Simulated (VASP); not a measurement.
# Zr2S (Immm) in VASP: further runs, part 2 of 2

VASP 6.6.1.

## (3) Single point, PBE, collinear spin

File INCAR:

```
PREC = Accurate
ENCUT = 520
EDIFF = 1E-6
ISMEAR = 0
SIGMA = 0.1
LREAL = F
LASPH = T
NELM = 150
ALGO = Normal
ISIF = 2
LWAVE = F
LCHARG = F
ISPIN = 2
MAGMOM = 1 1 0
LORBIT = 11
LMAXMIX = 4
GGA = PE
NBANDS = 26
```

File KPOINTS:

```
regular mesh
0
Gamma
  6 6 6
```

File POSCAR:

```
Zr2S
1.0
   -2.0642688404      2.3260306544      3.1118023422
    2.0642688404     -2.3260306544      3.1118023422
    2.0642688404      2.3260306544     -3.1118023422
Zr S
2 1
Direct
    0.7512686195      0.7512686195      0.0000000000
    0.2487313805      0.2487313805      0.0000000000
    0.5000000000      0.0000000000      0.5000000000
```

Potentials or basis: VASP PAW PBE potentials, release 64 (Zr_sv, S).

The run is started by

```
cat potpaw_PBE.64/Zr_sv/POTCAR potpaw_PBE.64/S/POTCAR > POTCAR
mpirun -np 1 vasp_std > vasp.out
```

Run time: 94 s. Hardware: 1 thread of Intel Xeon Platinum 8488C (Sapphire Rapids), shared host; peak memory 0.3 GiB.

The run converged. Its results:

```yaml
Free_energy: -23.1937 eV
Pressure: 0.0 GPa
Largest_force: 0.004 eV/Å
Band_gap_on_the_k_mesh: zero (filled and empty bands overlap)
Net_moment: 0.00 μB per cell
Valence_electrons_inside_the_program's_atomic_spheres: Zr 9.94; S 3.71
```

Forces in eV/Å, atoms in the order of the input:
```
Zr   0.000  0.000 -0.004
Zr   0.000  0.000  0.004
S    0.000  0.000  0.000
```

Stress tensor (GPa, compression positive):
```
-0.07  0.00  0.00
 0.00  0.08  0.00
 0.00  0.00  0.00
```

Levels at points of the mesh, in eV from the Fermi level:
Spin up:
```csv
k point,band 11,band 12,band 13,band 14,band 15,band 16,band 17,band 18,band 19,band 20
"(0.00, 0.00, 0.00)",-6.37,-6.24,-2.40,-2.26,-1.72,2.74,2.94,3.07,3.12,3.57
"(0.50, 0.00, 0.00)",-5.76,-5.66,-0.86,-0.24,-0.23,0.27,0.80,0.86,0.89,1.02
"(0.00, 0.50, 0.00)",-5.70,-5.63,-0.87,-0.84,-0.28,0.56,0.69,0.96,1.27,1.35
"(0.50, 0.50, 0.00)",-5.17,-5.15,-2.49,-1.69,-1.20,1.15,1.44,1.73,1.87,3.08
"(0.50, 0.50, 0.50)",-5.17,-5.10,-2.54,-1.59,-1.19,1.15,1.27,1.74,2.23,2.36
```
Spin down:
```csv
k point,band 12,band 13,band 14,band 15,band 16,band 17,band 18,band 19
"(0.00, 0.00, 0.00)",-6.24,-2.40,-2.26,-1.72,2.74,2.93,3.07,3.12
"(0.50, 0.00, 0.00)",-5.66,-0.86,-0.24,-0.23,0.27,0.80,0.86,0.89
"(0.00, 0.50, 0.00)",-5.63,-0.87,-0.84,-0.28,0.56,0.69,0.96,1.27
"(0.50, 0.50, 0.00)",-5.15,-2.49,-1.69,-1.20,1.15,1.44,1.73,1.87
"(0.50, 0.50, 0.50)",-5.10,-2.54,-1.59,-1.19,1.15,1.27,1.74,2.23
```

## (4) Single point, PBE

This run uses another cell than the first one, of 20.03 Å³/atom.

File INCAR:

```
SYSTEM = Zr2S
PREC = Accurate
ENCUT = 520
EDIFF = 1E-6
ISMEAR = 0
SIGMA = 0.1
LREAL = .FALSE.
LASPH = .TRUE.
NELM = 80
ALGO = Normal
ISIF = 2
LWAVE = .FALSE.
LCHARG = .TRUE.
GGA = PE
LELF = .TRUE.
LVHAR = .TRUE.
NBANDS = 22
```

File KPOINTS:

```
regular mesh
0
G
  16 16 16
  0 0 0
```

File POSCAR:

```
Zr2S
1.0
   -2.0274566326      2.3693424972      3.1278525634
    2.0274566326     -2.3693424972      3.1278525634
    2.0274566326      2.3693424972     -3.1278525634
Zr S
2 1
Direct
    0.7510792739      0.7510792739      0.0000000000
    0.2489207261      0.2489207261      0.0000000000
    0.5000000000      0.0000000000      0.5000000000
```

Potentials or basis: VASP PAW PBE potentials, release 64 (Zr_sv, S).

The run is started by

```
cat potpaw_PBE.64/Zr_sv/POTCAR potpaw_PBE.64/S/POTCAR > POTCAR
mpirun -np 1 vasp_std > vasp.out
```

OUTCAR:

```text
SYSTEM = Zr2S
   PREC = Accurate
   ENCUT = 520
   EDIFF = 1E-6
   ISMEAR = 0
   LREAL = .FALSE.
   LASPH = .TRUE.
   NELM = 80
   ISIF = 2
   GGA = PE

 ion  position               nearest neighbor table
   1  0.751  0.751  0.000-   3 2.56   3 2.56   3 2.84   3 2.84   2 3.11   2 3.12   2 3.12   2 3.12
                             2 3.12   2 3.14
   2  0.249  0.249  0.000-   3 2.56   3 2.56   3 2.84   3 2.84   1 3.11   1 3.12   1 3.12   1 3.12
                             1 3.12   1 3.14
   3  0.500  0.000  0.500-   2 2.56   1 2.56   1 2.56   2 2.56   1 2.84   2 2.84   2 2.84   1 2.84

  LATTYP: Found a body centered orthorhombic cell.
 ALAT       =     4.0549132652
 B/A-ratio  =     1.1686279544
 C/A-ratio  =     1.5427469634

  Lattice vectors:

 A1 = (  -2.0274566326,   2.3693424972,   3.1278525634)
 A2 = (   2.0274566326,  -2.3693424972,   3.1278525634)
 A3 = (   2.0274566326,   2.3693424972,  -3.1278525634)

Analysis of symmetry for initial positions (statically):
=====================================================================
 Subroutine PRICEL returns:
 Original cell was already a primitive cell.

 Routine SETGRP: Setting up the symmetry group for a
 body centered orthorhombic supercell.
[... 164 lines left out ...]
  ext. energy  EPLUGINS =         0.00000000
  ---------------------------------------------------
  free energy    TOTEN  =       -23.18096770 eV

  energy without entropy =      -23.17251441  energy(sigma->0) =      -23.17674106

 E-fermi :   9.6751     XC(G=0): -11.1036

 val. band max:        9.6749098294   @ k =  -0.2500   0.3125   0.0625
 cond. band min:       9.6753769473   @ k =  -0.1250   0.5000   0.0625
 fundamental gap:      0.0004671179
 Fermi energy:         9.6751266317

 k-point     1 :       0.0000    0.0000    0.0000
  band No.  band energies     occupation
      1     -39.3995      2.00000
      2     -39.2004      2.00000
      3     -17.6978      2.00000
      4     -17.6741      2.00000
      5     -17.6065      2.00000
      6     -17.2235      2.00000
[... 589 lines left out ...]
     21      13.7534      0.00000
     22      13.9793      0.00000

 [... further k-points ...]
[... 5 lines left out ...]
  --------------------------------------------------------------------------------------
  -------------------------------------------------------------------------------------
  Total        0.0344029      0.0211084      0.0192979      0.0000000      0.0000000      0.0000000
  in kB        0.9171061      0.5627053      0.5144390      0.0000000      0.0000000      0.0000000
  external PRESSURE =       0.6647502 kB  Pullay stress =       0.0000000 kB

 VOLUME and BASIS-vectors are now :
 -----------------------------------------------------------------------------
  energy-cutoff  :      520.00
  volume of cell :       60.10
      direct lattice vectors                 reciprocal lattice vectors
    -2.027456633  2.369342497  3.127852563     0.000000000  0.211029009  0.159854082
     2.027456633 -2.369342497  3.127852563     0.246614400  0.000000000  0.159854082
     2.027456633  2.369342497 -3.127852563     0.246614400  0.211029009  0.000000000

 POSITION                                       TOTAL-FORCE (eV/Angst)
 -----------------------------------------------------------------------------------
      0.00000      0.00000      4.69853         0.000000     -0.000000      0.003718
      0.00000      0.00000      1.55717        -0.000000      0.000000     -0.003718
      0.00000      2.36934      0.00000        -0.000000     -0.000000     -0.000000
 -----------------------------------------------------------------------------------
    total drift:                               -0.000000     -0.000000      0.000000

  FREE ENERGIE OF THE ION-ELECTRON SYSTEM (eV)
  ---------------------------------------------------
  free  energy   TOTEN  =       -23.1809677008 eV

  energy  without entropy=      -23.1725144093  energy(sigma->0) =      -23.17674106
```

Wall time 9.2 min (1 thread of Intel Xeon Platinum 8488C (Sapphire Rapids), shared host); peak memory 0.76 GiB.

What came out:

| Quantity | Value |
| --- | --- |
| Free energy | -23.1810 eV |
| Pressure | 0.1 GPa |
| Largest force | 0.004 eV/Å |
| Band gap on the k mesh | zero (bands 15 and 16 overlap by 0.71 eV) |

Forces on the atoms (eV/Å):
```
Zr   0.000  0.000  0.004
Zr   0.000  0.000 -0.004
S    0.000  0.000  0.000
```

Levels at points of the mesh, in eV from the Fermi level:
| k point | band 13 | band 14 | band 15 | band 16 | band 17 | band 18 |
| --- | --- | --- | --- | --- | --- | --- |
| (0.00, 0.00, 0.00) | -2.37 | -2.10 | -1.72 | 2.69 | 2.84 | 3.03 |
| (0.50, 0.00, 0.00) | -0.91 | -0.11 | -0.09 | 0.19 | 0.87 | 0.90 |
| (0.00, 0.50, 0.00) | -0.93 | -0.86 | -0.17 | 0.51 | 0.68 | 1.00 |
| (0.50, 0.50, 0.00) | -2.39 | -1.70 | -1.09 | 1.15 | 1.62 | 1.72 |
| (0.50, 0.50, 0.50) | -2.49 | -1.56 | -1.07 | 1.14 | 1.29 | 1.79 |

## (5) Summary

| spin | cell | k mesh | gap on the mesh (eV) | pressure (GPa) |
| --- | --- | --- | --- | --- |
| off | a = 4.399 Å, angles 124.0, 116.2, 90.0°, 3 atoms, atomic positions A | 6 × 6 × 6 | none | 0.0 |
| collinear | a = 4.399 Å, angles 124.0, 116.2, 90.0°, 3 atoms, atomic positions A | 6 × 6 × 6 | none | 0.0 |
| off | a = 4.417 Å, angles 125.4, 115.1, 89.8°, 3 atoms, atomic positions B | 16 × 16 × 16 | none | 0.1 |

Alike in all rows: task single point; level PBE; potentials or basis VASP PAW PBE potentials, release 64 (Zr_sv, S); cutoff (eV) 520; smearing gaussian 0.1 eV.

Absolute energies hang on the potentials; compare differences alone.

The gap in the log of VASP goes by the Fermi energy; the results here count the filled bands.